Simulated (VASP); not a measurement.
# Sn2Te (P-3m1) in VASP: notebook

Sn2Te is run at these levels: PBE; tasks: single point, relaxation of cell and atoms.

All numbers are computed with VASP 6.6.1; they aren't measurements. Logs are shortened: lines on timing, memory, paths and dates and some standing lists are left out, and cuts for length are marked.

### 1 The cell of the first run

The structure is trigonal, space group P-3m1 (No. 164). The conventional cell has a = 4.521 Å, b = 4.521 Å, c = 16.110 Å, α = 90.00°, β = 90.00°, γ = 120.00°. Sn (site symmetry 3m) has 6 Sn at 2.98 to 3.17 Å within 3.9 Å. Within 4.2 Å of Sn (site symmetry 3m) lie 6 Sn at 3.17 to 4.16 Å and 3 Te at 3.19 Å. Sn (site symmetry 3m) has 6 Te at 3.20 Å within 4.2 Å. Te (site symmetry 3m) has 6 Sn at 3.19 to 3.20 Å within 4.2 Å. Te (site symmetry -3m) has 6 Sn at 3.20 Å within 4.2 Å.

### 2 Single point, PBE

Input file INCAR:

```
ALGO = Fast ; EDIFF = 1E-6
ENCUT = 520 ; GGA = PE
ISIF = 2 ; ISMEAR = 0
LASPH = T ; LCHARG = F
LREAL = F ; LWAVE = F
NBANDS = 61 ; NELM = 100
PREC = Accurate ; SIGMA = 0.1
```

Input file KPOINTS:

```
k-points
0
Gamma
  12 12 2
```

Input file POSCAR:

```
Sn2Te
1.0
    4.5212822207      0.0000000000      0.0000000000
   -2.2606411103      3.9155452608      0.0000000000
    0.0000000000      0.0000000000     16.1096149548
Sn Te
6 3
Direct
    0.3333333333      0.6666666667      0.4555392670
    0.6666666667      0.3333333333      0.5444607330
    0.0000000000      0.0000000000      0.3434381988
    0.0000000000      0.0000000000      0.6565618012
    0.6666666667      0.3333333333      0.8853345698
    0.3333333333      0.6666666667      0.1146654302
    0.3333333333      0.6666666667      0.7706277143
    0.6666666667      0.3333333333      0.2293722857
    0.0000000000      0.0000000000      0.0000000000
```

Potentials or basis: VASP PAW PBE potentials, release 64 (Sn_d, Te).

Command:

```console
cat potpaw_PBE.64/Sn_d/POTCAR potpaw_PBE.64/Te/POTCAR > POTCAR
mpirun -np 1 vasp_std > vasp.out
```

OUTCAR:

```text
EDIFF = 1E-6
   ENCUT = 520
   GGA = PE
   ISIF = 2
   ISMEAR = 0
   LASPH = T
   LREAL = F
   NELM = 100
   PREC = Accurate

 ion  position               nearest neighbor table
   1  0.333  0.667  0.456-   2 2.98   2 2.98   2 2.98   3 3.17   3 3.17   3 3.17
   2  0.667  0.333  0.544-   1 2.98   1 2.98   1 2.98   4 3.17   4 3.17   4 3.17
   3  0.000  0.000  0.343-   1 3.17   1 3.17   1 3.17   8 3.19   8 3.19   8 3.19
   4  0.000  0.000  0.657-   2 3.17   2 3.17   2 3.17   7 3.19   7 3.19   7 3.19
   5  0.667  0.333  0.885-   9 3.20   9 3.20   9 3.20   7 3.20   7 3.20   7 3.20
   6  0.333  0.667  0.115-   9 3.20   9 3.20   9 3.20   8 3.20   8 3.20   8 3.20
   7  0.333  0.667  0.771-   4 3.19   4 3.19   4 3.19   5 3.20   5 3.20   5 3.20
   8  0.667  0.333  0.229-   3 3.19   3 3.19   3 3.19   6 3.20   6 3.20   6 3.20
   9  0.000  0.000  0.000-   5 3.20   6 3.20   6 3.20   5 3.20   5 3.20   6 3.20

  LATTYP: Found a hexagonal cell.
 ALAT       =     4.5212822207
 C/A-ratio  =     3.5630633454

  Lattice vectors:

 A1 = (   4.5212822207,   0.0000000000,   0.0000000000)
 A2 = (  -2.2606411103,   3.9155452608,   0.0000000000)
 A3 = (   0.0000000000,   0.0000000000,  16.1096149548)

Analysis of symmetry for initial positions (statically):
=====================================================================
 Subroutine PRICEL returns:
 Original cell was already a primitive cell.

 Routine SETGRP: Setting up the symmetry group for a
 hexagonal supercell.

 Subroutine GETGRP returns: Found 12 space group operations
 (whereof 12 operations were pure point group operations)
 out of a pool of 24 trial point group operations.

The static configuration has the point symmetry D_3d.

Analysis of symmetry for dynamics (positions and initial velocities):
=====================================================================
 Subroutine PRICEL returns:
 Original cell was already a primitive cell.

 Routine SETGRP: Setting up the symmetry group for a
 hexagonal supercell.

 Subroutine GETGRP returns: Found 12 space group operations
 (whereof 12 operations were pure point group operations)
 out of a pool of 24 trial point group operations.

The dynamic configuration has the point symmetry D_3d.

 Subroutine INISYM returns: Found 12 space group operations
 (whereof 12 operations are pure point group operations),
 and found     1 'primitive' translations

----------------------------------------------------------------------------------------

                                     Primitive cell

  volume of cell :     285.1931

  direct lattice vectors                    reciprocal lattice vectors
     4.521282221  0.000000000  0.000000000     0.221176195  0.127696136  0.000000000
    -2.260641110  3.915545261  0.000000000     0.000000000  0.255392272  0.000000000
     0.000000000  0.000000000 16.109614955     0.000000000  0.000000000  0.062074730

  length of vectors
     4.521282221  4.521282221 16.109614955     0.255392272  0.255392272  0.062074730

  position of ions in fractional coordinates (direct lattice)
     0.333333333  0.666666667  0.455539267
     0.666666667  0.333333333  0.544460733
     0.000000000  0.000000000  0.343438199
     0.000000000  0.000000000  0.656561801
     0.666666667  0.333333333  0.885334570
     0.333333333  0.666666667  0.114665430
     0.333333333  0.666666667  0.770627714
     0.666666667  0.333333333  0.229372286
     0.000000000  0.000000000  0.000000000

  ion indices of the primitive-cell ions
   primitive index   ion index
                 1           1
                 2           2
                 3           3
                 4           4
                 5           5
                 6           6
                 7           7
                 8           8
                 9           9

----------------------------------------------------------------------------------------

 KPOINTS: k-points

Automatic generation of k-mesh.
 Grid dimensions read from file:
 generate k-points for:   12   12    2

 Generating k-lattice:

  Cartesian coordinates                     Fractional coordinates (reciprocal lattice)
     0.018431350  0.010641345  0.000000000     0.083333333 -0.000000000  0.000000000
     0.000000000  0.021282689  0.000000000     0.000000000  0.083333333  0.000000000
     0.000000000  0.000000000  0.031037365     0.000000000  0.000000000  0.500000000

  Length of vectors
     0.021282689  0.021282689  0.031037365

  Shift w.r.t. Gamma in fractional coordinates (k-lattice)
     0.000000000  0.000000000  0.000000000

 Subroutine IBZKPT returns following result:
 ===========================================

 Found     38 irreducible k-points:

 Following reciprocal coordinates:
            Coordinates               Weight
  0.000000  0.000000  0.000000      1.000000
  0.083333  0.000000  0.000000      6.000000
  0.166667 -0.000000  0.000000      6.000000
  0.250000  0.000000  0.000000      6.000000
  0.333333 -0.000000  0.000000      6.000000
  0.416667 -0.000000  0.000000      6.000000
[... 16 lines left out ...]
  0.250000  0.000000  0.500000      6.000000
  0.333333 -0.000000  0.500000      6.000000
 [... further k-points ...]
   k-points           NKPTS =     38   k-points in BZ     NKDIM =     38   number of bands    NBANDS=     61
   number of dos      NEDOS =    301   number of ions     NIONS =      9
   total plane-waves  NPLWV = 155520
   dimension x,y,z NGX =    36 NGY =   36 NGZ =  120
   dimension x,y,z NGXF=    72 NGYF=   72 NGZF=  240
   ions per type =               6   3
   NGX,Y,Z   is equivalent  to a cutoff of  13.24, 13.24, 12.38 a.u.
   NGXF,Y,Z  is equivalent  to a cutoff of  26.47, 26.47, 24.77 a.u.
 SYSTEM =  unknown system
   PREC   = accura    normal or accurate (medium, high low for compatibility)
   ISTART =      0    job   : 0-new  1-cont  2-samecut
   ICHARG =      2    charge: 1-file 2-atom 10-const
   ISPIN  =      1    spin polarized calculation?
   LNONCOLLINEAR =      F non collinear calculations
   LSORBIT =      F    spin-orbit coupling
   LASPH  =      T    aspherical Exc in radial PAW
   ENCUT  =  520.0 eV  38.22 Ry    6.18 a.u.   8.41  8.41 29.95*2*pi/ulx,y,z
   NELM   =    100;   NELMIN=  2; NELMDL= -5     # of ELM steps
   EDIFF  = 0.1E-05   stopping-criterion for ELM
   LREAL  =      F    real-space projection
   EDIFFG = 0.1E-04   stopping-criterion for IOM
   NSW    =      0    number of steps for IOM
   IBRION =     -1    ionic relax: 0-MD 1-quasi-New 2-CG
   NFREE  =      0    steps in history (QN), initial steepest desc. (CG)
   ISIF   =      2    stress and relaxation
   ISYM   =      2    0-nonsym 1-usesym 2-fastsym
   POTIM  = 0.5000    time-step for ionic-motion
   TEBEG  =    0.0;   TEEND  =   0.0 temperature during run
   PSTRESS=    0.0 pullay stress
   NELECT =     102.0000    total number of electrons
   NUPDOWN=      -1.0000    fix difference up-down
   EMIN   =  10.00;   EMAX   =-10.00  energy-range for DOS
   EFERMI =   0.00;   METHOD = LEGACY
   ISMEAR =     0;   SIGMA  =   0.10  broadening in eV -4-tet -1-fermi 0-gaus
   EFERMI_NEDOS =   21; number of points for ismear=-14 and -15
   IALGO  =     68    algorithm
   IMIX   =      4    mixing-type and parameters
     AMIX     =   0.40;   BMIX     =  1.00
     AMIX_MAG =   1.60;   BMIX_MAG =  1.00
  volume/ion in A,a.u.               =      31.69       213.84
  Fermi-wavevector in a.u.,A,eV,Ry     =   1.162060  2.195975 18.373082  1.350383
  Thomas-Fermi vector in A             =   2.298625
   LORBIT       =      0    0 simple, 1 ext, 2 COOP (PROOUT), +10 PAW based schemes
   GGA     = PE    functional components
   LHFCALC =     F    Hartree Fock is set to
   AEXX    =    0.0000 exact exchange contribution
   IVDW    =     0    specifies the selected vdW correction
   LEPSILON=     F    determine dielectric tensor
   LRPA    =     F    only Hartree local field effects (RPA)
 non-spin polarized calculation
 RMM-DIIS sequential band-by-band and
 Gauss-broadening in eV      SIGMA  =   0.10
  energy-cutoff  :      520.00
  volume of cell :      285.19
 maximum number of plane-waves:      7769
 NGX is ok and might be reduce to    36
   NGX = 17   NGY = 17   NGZ = 59

 number of electron     101.9999997 magnetization

 Free energy of the ion-electron system (eV)
  ---------------------------------------------------
  ext. energy  EPLUGINS =         0.00000000
  ---------------------------------------------------
  free energy    TOTEN  =       -33.76774873 eV

  energy without entropy =      -33.75535956  energy(sigma->0) =      -33.76155415

 E-fermi :   6.6487     XC(G=0):  -9.4714

 val. band max:        6.6293604686   @ k =   0.4167   0.0833   0.5000
 cond. band min:       6.6495090821   @ k =   0.5000   0.0000   0.0000
 fundamental gap:      0.0201486135
 Fermi energy:         6.6486916451

 k-point     1 :       0.0000    0.0000    0.0000
  band No.  band energies     occupation
      1     -15.3062      2.00000
      2     -15.3062      2.00000
      3     -15.3041      2.00000
      4     -15.3041      2.00000
      5     -15.2992      2.00000
      6     -15.2985      2.00000
[... 53 lines left out ...]
     60       8.8472      0.00000
     61       8.9030      0.00000

 k-point     2 :       0.0833    0.0000    0.0000
  band No.  band energies     occupation
      1     -15.3067      2.00000
      2     -15.3059      2.00000
      3     -15.3044      2.00000
      4     -15.3038      2.00000
      5     -15.2991      2.00000
      6     -15.2986      2.00000
[... 53 lines left out ...]
     60       8.8610      0.00000
     61       9.3445      0.00000

 k-point     3 :       0.1667   -0.0000    0.0000
  band No.  band energies     occupation
      1     -15.3081      2.00000
      2     -15.3054      2.00000
      3     -15.3053      2.00000
      4     -15.3033      2.00000
      5     -15.2993      2.00000
      6     -15.2981      2.00000
[... 1333 lines left out ...]
     60       9.7089      0.00000
     61       9.8814      0.00000

 k-point    24 :       0.3333   -0.0000    0.5000
  band No.  band energies     occupation
      1     -15.3122      2.00000
      2     -15.3081      2.00000
      3     -15.3051      2.00000
      4     -15.3018      2.00000
      5     -15.3003      2.00000
      6     -15.2974      2.00000
[... 53 lines left out ...]
     60       9.6064      0.00000
     61      10.3886      0.00000

 [... further k-points ...]

------------------------ aborting loop because EDIFF is reached ----------------------------------------

  FORCE on cell =-STRESS in cart. coord.  units (eV):
  Direction    XX          YY          ZZ          XY          YZ          ZX
  --------------------------------------------------------------------------------------
  -------------------------------------------------------------------------------------
  Total       -0.0002515     -0.0002515     -0.0047794     -0.0000000      0.0000000      0.0000000
  in kB       -0.0014128     -0.0014128     -0.0268503     -0.0000000      0.0000000      0.0000000
  external PRESSURE =      -0.0098920 kB  Pullay stress =       0.0000000 kB

 VOLUME and BASIS-vectors are now :
 -----------------------------------------------------------------------------
  energy-cutoff  :      520.00
  volume of cell :      285.19
      direct lattice vectors                 reciprocal lattice vectors
     4.521282221  0.000000000  0.000000000     0.221176195  0.127696136  0.000000000
    -2.260641110  3.915545261  0.000000000     0.000000000  0.255392272  0.000000000
     0.000000000  0.000000000 16.109614955     0.000000000  0.000000000  0.062074730

 POSITION                                       TOTAL-FORCE (eV/Angst)
 -----------------------------------------------------------------------------------
     -0.00000      2.61036      7.33856         0.000000      0.000000     -0.007912
      2.26064      1.30518      8.77105        -0.000000      0.000000      0.007912
      0.00000      0.00000      5.53266         0.000000      0.000000     -0.007127
      0.00000      0.00000     10.57696        -0.000000      0.000000      0.007127
      2.26064      1.30518     14.26240         0.000000      0.000000     -0.002140
     -0.00000      2.61036      1.84722         0.000000      0.000000      0.002140
     -0.00000      2.61036     12.41452        -0.000000      0.000000      0.002752
      2.26064      1.30518      3.69510         0.000000     -0.000000     -0.002752
      0.00000      0.00000      0.00000        -0.000000      0.000000      0.000000
 -----------------------------------------------------------------------------------
    total drift:                                0.000000      0.000000      0.000000

  FREE ENERGIE OF THE ION-ELECTRON SYSTEM (eV)
  ---------------------------------------------------
  free  energy   TOTEN  =       -33.7677487279 eV

  energy  without entropy=      -33.7553595640  energy(sigma->0) =      -33.76155415
```

Run time: 13 min. Hardware: 1 thread of Intel Xeon Platinum 8559C (Emerald Rapids), shared host; peak memory 0.7 GiB.

What came out:

* Free energy: -33.7677 eV
* Pressure: 0.0 GPa
* Largest force: 0.008 eV/Å
* Band gap on the k mesh: zero (bands 51 and 52 overlap by 0.28 eV)

Forces on the atoms (eV/Å):
```
Sn   0.000  0.000 -0.008
Sn   0.000  0.000  0.008
Sn   0.000  0.000 -0.007
Sn   0.000  0.000  0.007
Sn   0.000  0.000 -0.002
Sn   0.000  0.000  0.002
Te   0.000  0.000  0.003
Te   0.000  0.000 -0.003
Te   0.000  0.000  0.000
```

Caveat: semilocal functionals underestimate gaps, so a narrow gap can read as zero; spin-orbit coupling is left out, which moves the levels of the heavy elements.

(Continued in part 2 of 2.)
